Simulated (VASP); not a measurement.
# Tb2GeO: single point with PBE

Tb2GeO:

```
Tb Ge O
1.0
     4.68380    0.00000    0.00000
     0.00000    4.68380    0.00000
     0.00000    0.00000    7.79292
Tb Ge O
4 2 2
Direct
  0.50000 0.00000 0.25000
  0.50000 0.00000 0.75000
  0.00000 0.50000 0.25000
  0.00000 0.50000 0.75000
  0.50000 0.50000 0.00000
  0.50000 0.50000 0.50000
  0.00000 0.00000 0.25000
  0.00000 0.00000 0.75000
```

```
Program             : VASP 6.6.1
Task                : single point
Functional          : PBE
Potentials or basis : VASP PAW PBE potentials, release 64 (Tb_3, Ge_d, O), 4f in core
Cutoff              : 600 eV
k mesh              : 6 × 6 × 4
Occupations         : gaussian, width 0.2 eV
Spin                : no spin polarisation
```

| Quantity | Value |
| --- | --- |
| Pressure | 0.4 GPa |
| Band gap on the k mesh | zero (bands 38 and 39 overlap by 0.29 eV) |

Stress tensor (GPa, compression positive):
```
0.45 0.00 0.00
0.00 0.45 0.00
0.00 0.00 0.22
```

Levels at points of the mesh, in eV from the Fermi level:
```tsv
k point	band 36	band 37	band 38	band 39	band 40	band 41
(0.00, 0.00, 0.00)	-0.77	-0.30	0.03	0.48	0.48	0.92
(0.50, 0.00, 0.00)	-0.31	-0.11	-0.10	0.42	1.64	2.01
(0.50, 0.50, 0.00)	-1.13	-0.30	-0.30	0.83	0.83	1.33
(0.00, 0.00, 0.50)	-1.10	-1.10	-1.10	-0.15	-0.15	1.74
(0.50, 0.00, 0.50)	-1.55	-0.89	-0.89	1.86	1.86	2.14
(0.50, 0.50, 0.50)	-1.79	-1.18	-1.18	1.52	1.52	1.52
```

It took 2.5 min on 1 thread of Intel(R) Xeon(R) 6975P-C (Granite Rapids), on a shared host, peak memory 0.47 GiB.

Caveat: spin-orbit coupling is left out, which moves the levels of the heavy elements; the 4f electrons are frozen in the core, so they carry no moment and show no levels; the run has no spin polarisation. With open d or f shells a metallic result of PBE can be an artefact of self-interaction; +U or a hybrid may open a gap.
